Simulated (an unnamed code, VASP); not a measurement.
# MgO in VASP and in the unnamed code

```
Mg O
1.0
     5.52307    0.00000    0.00000
     0.00000    5.52307    0.00000
     0.00000    0.00000    5.52307
Mg O
6 6
Cartesian
  1.3808 -0.0731 2.7615
  0.0000 2.8346 1.3808
  2.7615 4.1423 0.0000
  4.1423 -0.0731 2.7615
  0.0000 2.8346 4.1423
  2.7615 1.3808 0.0000
  1.3808 2.6975 0.0000
  2.7615 0.0640 1.3808
  0.0000 4.1423 2.7615
  4.1423 2.6975 0.0000
  2.7615 0.0640 4.1423
  0.0000 1.3808 2.7615
```

Change from the starting cell: mode 14 frozen in at -0.029 Å and mode 24 at -0.086 Å (largest displacements).

Alike in both runs: task single point; functional LDA; k mesh 4 × 4 × 4; occupations gaussian, width 0.05 eV; no spin polarisation.

|  | VASP | unnamed code |
| --- | --- | --- |
| version | VASP 6.6.1 | unnamed code |
| potentials or method | VASP PAW LDA potentials, release 64 (Mg, O), cutoff 520 eV | scalar-relativistic, plane waves, PAW |
| valence electrons in the cell | 48 | 96 |

```tsv
	VASP	unnamed code	unnamed code less VASP
gap on the k mesh at the Fermi level (eV)	2.72	2.73	+0.013
least direct gap on the mesh (eV)	2.73	2.75	+0.013
pressure (GPa)	-0.5	0.2	+0.70
traceless stress, the component that is largest in VASP (GPa)	-0.27	-0.28	-0.004
rms of the force components (eV/Å)	0.619	0.606	-0.0128
```

LDA's correlation is that of Perdew and Zunger in VASP and of Perdew and Wang (1992) in the unnamed code. Atom by atom the forces differ by 0.013 eV/Å (rms over components). VASP's potentials hold 48 valence electrons a cell and the unnamed code's 96, so a difference there can come from the potentials and not from the codes.

Time and hardware:

|  | VASP | unnamed code |
| --- | --- | --- |
| wall time | not given | 7.4 s |
| run on | 1 core | 4 threads |
| processor | Intel Xeon 6975P-C | Arm Neoverse V1 |
| launch command | `mpirun -np 1 vasp_std > vasp.out` | `dft run input.yaml --threads 4 --pin off --max-ram 8192MiB --backend cpu --events-out ev --progress --plain --runs-dir out` |

Each run was timed once on a host shared with other jobs, which can slow it. A time includes anything else that the run computed. The unnamed code was a development build. These times show the scale of the cost.
